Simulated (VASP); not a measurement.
Crystal: In2O3.

```xyz
10
Lattice="2.7581 1.5924 4.8637 -2.7581 1.5924 4.8637 0.0000 -3.1848 4.8637" Properties=species:S:1:pos:R:3 pbc="T T T"
In    0.0000    0.0000    9.3804
In    0.0000    0.0000   12.5062
In    0.0000    0.0000    5.2107
In    0.0000    0.0000    2.0848
O    -1.9403   -0.1760    6.0796
O     0.8178    1.7684    6.0796
O     1.1226   -1.5924    6.0796
O     1.9403    0.1760    8.5115
O    -1.1226    1.5924    8.5115
O    -0.8178   -1.7684    8.5115
```

* Program: VASP 6.6.1
* Task: relaxation of cell and atoms
* Functional: PBE
* Potentials or basis: VASP PAW PBE potentials, release 64 (In_d, O)
* Cutoff: 600 eV
* k mesh: 6 × 6 × 6
* Occupations: gaussian, width 0.02 eV
* Spin: no spin polarisation

At the start: pressure 5.8 GPa; volume 12.82 Å³/atom.

Question: How do energy, volume and symmetry change on relaxing?

Answer: Over 9 steps the energy falls by 7.9 meV/atom and the volume is 13.27 Å³/atom (+3.5 %); space group R-3c (No. 167, to 0.1 Å) before and after.

The path:
| step | energy change (eV) | largest force (eV/Å) | pressure (GPa) | volume (Å³) |
| --- | --- | --- | --- | --- |
| 1 | 0.0000 | 0.0720 | 5.79 | 128.17 |
| 2 | -0.0145 | 0.0647 | -4.58 | 136.95 |
| 3 | -0.0786 | 0.0042 | 0.00 | 132.66 |
| 4 | -0.0786 | 0.0041 | 0.12 | 132.57 |
| 5 | -0.0787 | 0.0058 | 0.08 | 132.58 |
| 6 | -0.0787 | 0.0091 | 0.08 | 132.60 |
| 7 | -0.0787 | 0.0046 | -0.08 | 132.74 |
| 8 | -0.0787 | 0.0060 | -0.01 | 132.69 |
| 9 | -0.0787 | 0.0025 | -0.03 | 132.68 |

Final structure:
```
CELL_PARAMETERS angstrom
2.79004 1.61083 4.92048
-2.79004 1.61083 4.92048
0.00000 -3.22166 4.92048
ATOMIC_POSITIONS crystal
In 0.64283 0.64283 0.64283
In 0.85717 0.85717 0.85717
In 0.35717 0.35717 0.35717
In 0.14283 0.14283 0.14283
O 0.04641 0.75000 0.45359
O 0.75000 0.45359 0.04641
O 0.45359 0.04641 0.75000
O 0.95359 0.25000 0.54641
O 0.54641 0.95359 0.25000
O 0.25000 0.54641 0.95359
```

Cost: the PBE cell relaxation behind this (10 atoms in its input) took 7.7 min of wall time on 2 MPI ranks of Intel Xeon 6975P-C (Granite Rapids). The command was `mpirun -np 2 vasp_std > vasp.out`. The host was shared with other jobs, which can slow a run.
